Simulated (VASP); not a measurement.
## Te2W: single point with PBE+D3(BJ)

The system is Te2W, a slab with vacuum.

```
CELL_PARAMETERS angstrom
3.49600 0.00000 0.00000
0.00000 6.28200 0.00000
0.00000 0.00000 21.15206
ATOMIC_POSITIONS crystal
Te 0.50000 0.19980 0.40185
Te 0.00000 0.70590 0.43079
Te 0.50000 0.85170 0.56861
Te 0.00000 0.35590 0.59815
W 0.00000 0.09950 0.49498
W 0.50000 0.45860 0.50489
```

```yaml
Program: VASP 6.6.1
Task: single point
Functional: PBE
Dispersion: D3(BJ)
Potentials_or_basis: VASP PAW PBE potentials, release 64 (Te, W_sv)
Cutoff: 400 eV
k_mesh: 9 × 6 × 1
Occupations: gaussian, width 0.05 eV
Spin: no spin polarisation
```

```yaml
Largest_force: 0.199 eV/Å
Band_gap_on_the_k_mesh: 0.04 eV (least direct gap 0.11 eV)
Dispersion_energy_per_atom: -0.381 eV
```

Forces on the atoms (eV/Å):
```
Te   0.000 -0.019 -0.173
Te   0.000  0.014 -0.135
Te   0.000 -0.031  0.197
Te   0.000  0.097  0.141
W    0.000  0.105 -0.088
W    0.000 -0.167  0.059
```

Levels at points of the mesh, in eV from the valence-band top:
| k point | band 24 | band 25 | band 26 | band 27 | band 28 | band 29 |
| --- | --- | --- | --- | --- | --- | --- |
| (0.00, 0.00, 0.00) | -0.63 | -0.33 | 0.00 | 1.00 | 1.25 | 1.69 |
| (0.00, 0.50, 0.00) | -0.83 | -0.82 | -0.80 | 0.33 | 0.83 | 1.54 |

Wall time 10 min on 1 thread of Intel Xeon 8259CL, with other jobs on the host, peak memory 0.46 GiB.

Caveat: spin-orbit coupling is left out, which moves the levels of the heavy elements.
